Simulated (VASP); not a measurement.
# Br (Fd-3m) in VASP: single point with PBE

Aim: the single point of Br with PBE.

Everything below comes from runs of VASP 6.6.1. Logs are shortened: lines on timing, memory, paths and dates and some standing lists are left out, and cuts for length are marked.

## Step 1: The cell of the first run

Symmetry: Fd-3m, No. 227, cubic system. The conventional cell has a = 6.944 Å, b = 6.944 Å, c = 6.944 Å, α = 90.00°, β = 90.00°, γ = 90.00°. Br (site symmetry -43m) has 4 Br at 3.01 Å within 4.0 Å.

## Step 2: Single point, PBE (volume scaled by 0.975)

INCAR reads:

```
SYSTEM = Br
  PREC = Accurate
  ENCUT = 520
  EDIFF = 1E-6
  ISMEAR = -1
  SIGMA = 0.05
  LREAL = .FALSE.
  LASPH = .TRUE.
  NELM = 100
  ALGO = Normal
  ISIF = 2
  LWAVE = .FALSE.
  LCHARG = .FALSE.
  GGA = PE
  NBANDS = 14
```

KPOINTS reads:

```
regular mesh
0
G
  14 14 14
  0 0 0
```

POSCAR reads:

```
Br
1.0
    0.0000000000      3.4721229931      3.4721229931
    3.4721229931      0.0000000000      3.4721229931
    3.4721229931      3.4721229931      0.0000000000
Br
2
Direct
    0.0000000000      0.0000000000      0.0000000000
    0.2500000000      0.2500000000      0.2500000000
```

Potentials or basis: VASP PAW PBE potentials, release 64 (Br).

Command:

```bash
> cat potpaw_PBE.64/Br/POTCAR > POTCAR
> mpirun -np 1 vasp_std > vasp.out
```

OUTCAR:

```text
SYSTEM = Br
   PREC = Accurate
   ENCUT = 520
   EDIFF = 1E-6
   ISMEAR = -1
   LREAL = .FALSE.
   LASPH = .TRUE.
   NELM = 100
   ISIF = 2
   GGA = PE

 ion  position               nearest neighbor table
   1  0.000  0.000  0.000-
   2  0.250  0.250  0.250-

  LATTYP: Found a face centered cubic cell.
 ALAT       =     6.9442459862

  Lattice vectors:

 A1 = (   0.0000000000,   3.4721229931,   3.4721229931)
 A2 = (   3.4721229931,   0.0000000000,   3.4721229931)
 A3 = (   3.4721229931,   3.4721229931,   0.0000000000)

Analysis of symmetry for initial positions (statically):
=====================================================================
 Subroutine PRICEL returns:
 Original cell was already a primitive cell.

 Routine SETGRP: Setting up the symmetry group for a
 face centered cubic supercell.

 Subroutine GETGRP returns: Found 48 space group operations
 (whereof 24 operations were pure point group operations)
 out of a pool of 48 trial point group operations.

The static configuration has the point symmetry T_d .
 The point group associated with its full space group is O_h .

Analysis of symmetry for dynamics (positions and initial velocities):
=====================================================================
 Subroutine PRICEL returns:
 Original cell was already a primitive cell.

 Routine SETGRP: Setting up the symmetry group for a
 face centered cubic supercell.

 Subroutine GETGRP returns: Found 48 space group operations
 (whereof 24 operations were pure point group operations)
 out of a pool of 48 trial point group operations.

The dynamic configuration has the point symmetry T_d .
 The point group associated with its full space group is O_h .

 Subroutine INISYM returns: Found 48 space group operations
 (whereof 24 operations are pure point group operations),
 and found     1 'primitive' translations

----------------------------------------------------------------------------------------

                                     Primitive cell

  volume of cell :      83.7173

  direct lattice vectors                    reciprocal lattice vectors
     0.000000000  3.472122993  3.472122993    -0.144004115  0.144004115  0.144004115
     3.472122993  0.000000000  3.472122993     0.144004115 -0.144004115  0.144004115
     3.472122993  3.472122993  0.000000000     0.144004115  0.144004115 -0.144004115

  length of vectors
     4.910323427  4.910323427  4.910323427     0.249422444  0.249422444  0.249422444

  position of ions in fractional coordinates (direct lattice)
     0.000000000  0.000000000  0.000000000
     0.250000000  0.250000000  0.250000000

  ion indices of the primitive-cell ions
   primitive index   ion index
                 1           1
                 2           2

----------------------------------------------------------------------------------------

 KPOINTS: regular mesh

Automatic generation of k-mesh.
 Grid dimensions read from file:
 generate k-points for:   14   14   14

 Generating k-lattice:

  Cartesian coordinates                     Fractional coordinates (reciprocal lattice)
    -0.010286008  0.010286008  0.010286008     0.071428571  0.000000000  0.000000000
     0.010286008 -0.010286008  0.010286008     0.000000000  0.071428571  0.000000000
     0.010286008  0.010286008 -0.010286008     0.000000000  0.000000000  0.071428571

  Length of vectors
     0.017815889  0.017815889  0.017815889

  Shift w.r.t. Gamma in fractional coordinates (k-lattice)
     0.000000000  0.000000000  0.000000000

 Subroutine IBZKPT returns following result:
 ===========================================

 Found    104 irreducible k-points:

 Following reciprocal coordinates:
            Coordinates               Weight
  0.000000  0.000000  0.000000      1.000000
  0.071429  0.000000  0.000000      8.000000
  0.142857  0.000000  0.000000      8.000000
  0.214286  0.000000  0.000000      8.000000
  0.285714  0.000000  0.000000      8.000000
  0.357143  0.000000  0.000000      8.000000
[... 16 lines left out ...]
  0.214286  0.142857  0.000000     24.000000
  0.285714  0.142857  0.000000     24.000000
 [... further k-points ...]
   k-points           NKPTS =    104   k-points in BZ     NKDIM =    104   number of bands    NBANDS=     14
   number of dos      NEDOS =    301   number of ions     NIONS =      2
   total plane-waves  NPLWV =  64000
   dimension x,y,z NGX =    40 NGY =   40 NGZ =   40
   dimension x,y,z NGXF=    80 NGYF=   80 NGZF=   80
   ions per type =               2
   NGX,Y,Z   is equivalent  to a cutoff of  13.54, 13.54, 13.54 a.u.
   NGXF,Y,Z  is equivalent  to a cutoff of  27.09, 27.09, 27.09 a.u.
 SYSTEM =  Br
   PREC   = accura    normal or accurate (medium, high low for compatibility)
   ISTART =      0    job   : 0-new  1-cont  2-samecut
   ICHARG =      2    charge: 1-file 2-atom 10-const
   ISPIN  =      1    spin polarized calculation?
   LNONCOLLINEAR =      F non collinear calculations
   LSORBIT =      F    spin-orbit coupling
   LASPH  =      T    aspherical Exc in radial PAW
   ENCUT  =  520.0 eV  38.22 Ry    6.18 a.u.   9.13  9.13  9.13*2*pi/ulx,y,z
   NELM   =    100;   NELMIN=  2; NELMDL= -5     # of ELM steps
   EDIFF  = 0.1E-05   stopping-criterion for ELM
   LREAL  =      F    real-space projection
   EDIFFG = 0.1E-04   stopping-criterion for IOM
   NSW    =      0    number of steps for IOM
   IBRION =     -1    ionic relax: 0-MD 1-quasi-New 2-CG
   NFREE  =      0    steps in history (QN), initial steepest desc. (CG)
   ISIF   =      2    stress and relaxation
   ISYM   =      2    0-nonsym 1-usesym 2-fastsym
   POTIM  = 0.5000    time-step for ionic-motion
   TEBEG  =    0.0;   TEEND  =   0.0 temperature during run
   PSTRESS=    0.0 pullay stress
   NELECT =      14.0000    total number of electrons
   NUPDOWN=      -1.0000    fix difference up-down
   EMIN   =  10.00;   EMAX   =-10.00  energy-range for DOS
   EFERMI =   0.00;   METHOD = LEGACY
   ISMEAR =    -1;   SIGMA  =   0.05  broadening in eV -4-tet -1-fermi 0-gaus
   EFERMI_NEDOS =   21; number of points for ismear=-14 and -15
   IALGO  =     38    algorithm
   IMIX   =      4    mixing-type and parameters
     AMIX     =   0.40;   BMIX     =  1.00
     AMIX_MAG =   1.60;   BMIX_MAG =  1.00
  volume/ion in A,a.u.               =      41.86       282.48
  Fermi-wavevector in a.u.,A,eV,Ry     =   0.901943  1.704425 11.068355  0.813501
  Thomas-Fermi vector in A             =   2.025086
   LORBIT       =      0    0 simple, 1 ext, 2 COOP (PROOUT), +10 PAW based schemes
   GGA     = PE    functional components
   LHFCALC =     F    Hartree Fock is set to
   AEXX    =    0.0000 exact exchange contribution
   IVDW    =     0    specifies the selected vdW correction
   LEPSILON=     F    determine dielectric tensor
   LRPA    =     F    only Hartree local field effects (RPA)
 non-spin polarized calculation
  energy-cutoff  :      520.00
  volume of cell :       83.72
 maximum number of plane-waves:      2272
 NGX is ok and might be reduce to    40
   NGX = 19   NGY = 19   NGZ = 19

 number of electron      13.9999997 magnetization

 Free energy of the ion-electron system (eV)
  ---------------------------------------------------
  ext. energy  EPLUGINS =         0.00000000
  ---------------------------------------------------
  free energy    TOTEN  =        -2.02300380 eV

  energy without entropy =       -1.98283389  energy(sigma->0) =       -2.00291884

 E-fermi :  -1.1211     XC(G=0):  -6.8766

 val. band max:       -1.1261800416   @ k =  -0.2143   0.3571   0.1429
 cond. band min:      -1.1198375140   @ k =  -0.2857   0.3571   0.0714
 fundamental gap:      0.0063425275
 Fermi energy:        -1.1210607166

 k-point     1 :       0.0000    0.0000    0.0000
  band No.  band energies     occupation
      1     -16.2660      2.00000
      2     -14.1833      2.00000
      3      -3.8916      2.00000
      4      -3.8916      2.00000
      5      -3.8916      2.00000
      6      -2.0202      2.00000
      7      -2.0202      2.00000
      8      -2.0202      2.00000
      9       4.0801      0.00000
     10       7.9468      0.00000
     11       7.9468      0.00000
     12       9.3789      0.00000
     13       9.3789      0.00000
     14       9.3789      0.00000

 k-point     2 :       0.0714    0.0000    0.0000
  band No.  band energies     occupation
      1     -16.2493      2.00000
      2     -14.2073      2.00000
      3      -3.9166      2.00000
      4      -3.9166      2.00000
      5      -3.9122      2.00000
      6      -1.9989      2.00000
      7      -1.9862      2.00000
      8      -1.9862      2.00000
      9       4.1867      0.00000
     10       7.8324      0.00000
     11       7.8324      0.00000
     12       9.2757      0.00000
     13       9.6086      0.00000
     14       9.6086      0.00000

 k-point     3 :       0.1429    0.0000    0.0000
  band No.  band energies     occupation
      1     -16.2007      2.00000
      2     -14.2765      2.00000
      3      -3.9825      2.00000
      4      -3.9825      2.00000
      5      -3.9733      2.00000
      6      -1.9289      2.00000
      7      -1.8954      2.00000
      8      -1.8954      2.00000
      9       4.4830      0.00000
     10       7.6339      0.00000
     11       7.6339      0.00000
     12       9.0500      0.00000
     13      10.1370      0.00000
     14      10.1370      0.00000
[... 324 lines left out ...]
 k-point    23 :       0.2143    0.1429    0.0000
  band No.  band energies     occupation
      1     -16.1193      2.00000
      2     -14.3888      2.00000
      3      -4.2086      2.00000
      4      -4.1936      2.00000
      5      -3.7300      2.00000
      6      -2.2266      2.00000
      7      -1.6019      1.99987
      8      -1.5938      1.99984
      9       4.9505      0.00000
     10       6.7299      0.00000
     11       8.2094      0.00000
     12       9.6709      0.00000
     13      10.1043      0.00000
     14      10.2674      0.00000

 k-point    24 :       0.2857    0.1429    0.0000
  band No.  band energies     occupation
      1     -16.0350      2.00000
      2     -14.5010      2.00000
      3      -4.3425      2.00000
      4      -4.2771      2.00000
      5      -3.7267      2.00000
      6      -2.1858      2.00000
      7      -1.4758      1.99834
      8      -1.4347      1.99623
      9       5.3565      0.00000
     10       6.5888      0.00000
     11       8.1725      0.00000
     12       9.2970      0.00000
     13       9.7804      0.00000
     14      10.3914      0.00000

 [... further k-points ...]

------------------------ aborting loop because EDIFF is reached ----------------------------------------

  FORCE on cell =-STRESS in cart. coord.  units (eV):
  Direction    XX          YY          ZZ          XY          YZ          ZX
  --------------------------------------------------------------------------------------
  -------------------------------------------------------------------------------------
  Total        0.2260781      0.2260781      0.2260781      0.0000000     -0.0000000      0.0000000
  in kB        4.3266709      4.3266709      4.3266709      0.0000000     -0.0000000      0.0000000
  external PRESSURE =       4.3266709 kB  Pullay stress =       0.0000000 kB

 VOLUME and BASIS-vectors are now :
 -----------------------------------------------------------------------------
  energy-cutoff  :      520.00
  volume of cell :       83.72
      direct lattice vectors                 reciprocal lattice vectors
     0.000000000  3.472122993  3.472122993    -0.144004115  0.144004115  0.144004115
     3.472122993  0.000000000  3.472122993     0.144004115 -0.144004115  0.144004115
     3.472122993  3.472122993  0.000000000     0.144004115  0.144004115 -0.144004115

 POSITION                                       TOTAL-FORCE (eV/Angst)
 -----------------------------------------------------------------------------------
      0.00000      0.00000      0.00000         0.000000      0.000000      0.000000
      1.73606      1.73606      1.73606        -0.000000     -0.000000     -0.000000
 -----------------------------------------------------------------------------------
    total drift:                               -0.000000      0.000000      0.000000

  FREE ENERGIE OF THE ION-ELECTRON SYSTEM (eV)
  ---------------------------------------------------
  free  energy   TOTEN  =        -2.0230037989 eV

  energy  without entropy=       -1.9828338911  energy(sigma->0) =       -2.00291884
```

Wall time 50 s (1 thread of Intel Xeon Platinum 8559C (Emerald Rapids), shared host); peak memory 0.28 GiB.

Results:

* Free energy: -2.0230 eV
* Pressure: 0.4 GPa
* Band gap on the k mesh: zero (band 7 reaches -0.76 eV, above the bottom of band 8 at -2.02 eV)

Levels at points of the mesh, in eV from the Fermi level:
| k point | band 4 | band 5 | band 6 | band 7 | band 8 | band 9 | band 10 | band 11 |
| --- | --- | --- | --- | --- | --- | --- | --- | --- |
| (0.00, 0.00, 0.00) | -2.77 | -2.77 | -0.90 | -0.90 | -0.90 | 5.20 | 9.07 | 9.07 |
| (0.50, 0.00, 0.00) | -3.16 | -3.16 | -0.33 | -0.33 | -0.17 | 7.61 | 7.82 | 8.87 |
| (0.50, 0.50, 0.00) | -3.58 | -1.88 | -1.88 | 0.36 | 0.36 | 7.10 | 7.10 | 10.62 |
